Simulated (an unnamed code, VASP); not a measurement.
**One calculation of SrCl2, two programs**

The input POSCAR:

```
SrCl2
1.0
   -0.0524657713      3.4977180853      3.4977180853
    3.4977180853     -0.0524657713      3.4977180853
    3.4452523140      3.4452523140      0.0000000000
Sr Cl
1 2
Direct
    0.0000000000      0.0000000000      0.0000000000
    0.2524415843      0.2524415843      0.2475584157
    0.7475584157      0.7475584157      0.7524415843
```

INCAR.step1

```
SYSTEM = SrCl2
PREC = Accurate
ENCUT = 520
EDIFF = 1E-5
ISMEAR = 0
SIGMA = 0.01
LREAL = .False.
LASPH = .True.
NELM = 100
ALGO = Normal
ISIF = 2
LWAVE = .True.
LCHARG = .False.
NBANDS = 19
GGA = PE
```

INCAR.step2

```
SYSTEM = SrCl2
PREC = Accurate
ENCUT = 520
EDIFF = 1E-7
ISMEAR = 0
SIGMA = 0.01
LREAL = .False.
LASPH = .True.
NELM = 100
ALGO = Normal
ISIF = 2
LWAVE = .False.
LCHARG = .False.
GGA = PE
LHFCALC = .True.
HFSCREEN = 0.2079
PRECFOCK = Normal
NBANDS = 19
ISTART = 1
```

File KPOINTS:

```
Automatic mesh
0
Gamma
  4 4 4
  0 0 0
```

Input for the unnamed code:

```yaml
crystal:
  lattice:
    - [-0.0524657713, 3.4977180853, 3.4977180853]
    - [3.4977180853, -0.0524657713, 3.4977180853]
    - [3.445252314, 3.445252314, 0.0]
  atoms:
    - { symbol: Sr, position: [0.0, 0.0, 0.0] }
    - { symbol: Cl, position: [0.2524415843, 0.2524415843, 0.2475584157] }
    - { symbol: Cl, position: [0.7475584157, 0.7475584157, 0.7524415843] }
kpoints:
  mp_grid: { grid: [4, 4, 4] }
  band_path:
    path:
      - [0.0, 0.0, 0.0]
      - [0.5, 0.0, 0.5]
      - [0.625, 0.25, 0.625]
      - [0.375, 0.375, 0.75]
      - [0.5, 0.5, 0.5]
      - [0.5, 0.25, 0.75]
      - [0.5, 0.5, 0.0]
    npoints: 1
hamiltonian:
  xc: hse06
scf:
  occupations: { method: fixed }
  n_extra_bands: 4
output:
  forces: true
  stress: true
  eigenvalues: true
```

Change from the starting cell: shear_xy strain -3.0%.

Alike in both runs: task single point; functional HSE06; k mesh 4 × 4 × 4; no spin polarisation.

|  | VASP | unnamed code |
| --- | --- | --- |
| version | VASP 6.6.1 | unnamed code |
| potentials or method | VASP PAW PBE potentials, release 64 (Sr_sv, Cl) | plane waves, PAW |
| plane-wave cutoff (eV) | 520 | 420 |
| occupations | gaussian, width 0.01 eV | fixed |
| valence electrons in the cell | 24 | 24 |

```csv
,VASP,unnamed code,unnamed code less VASP
gap on the k mesh at the Fermi level (eV),6.58,6.59,+0.007
pressure (GPa),0.3,0.2,-0.07
"traceless stress, the component that is largest in VASP (GPa)",0.28,0.27,-0.007
```

The unnamed code's warnings: stress exchange threshold loose, stress scf threshold loose.

Cost of the runs:

|  | unnamed code | VASP |
| --- | --- | --- |
| wall time | 21 s | not given |
| run on | 4 threads | 1 core |
| processor | Arm Neoverse V2 | Intel Xeon 8259CL |
| launch command | `dft run input.yaml --threads 4 --pin off --max-ram 4608MiB --backend cpu --events-out ev --progress --plain --runs-dir out` | `mpirun -np 1 vasp_std > vasp.out` |

Each run was timed once on a shared host, so it is rough. A time includes anything else that the run computed. The unnamed code was a development build. These times show the scale of the cost.
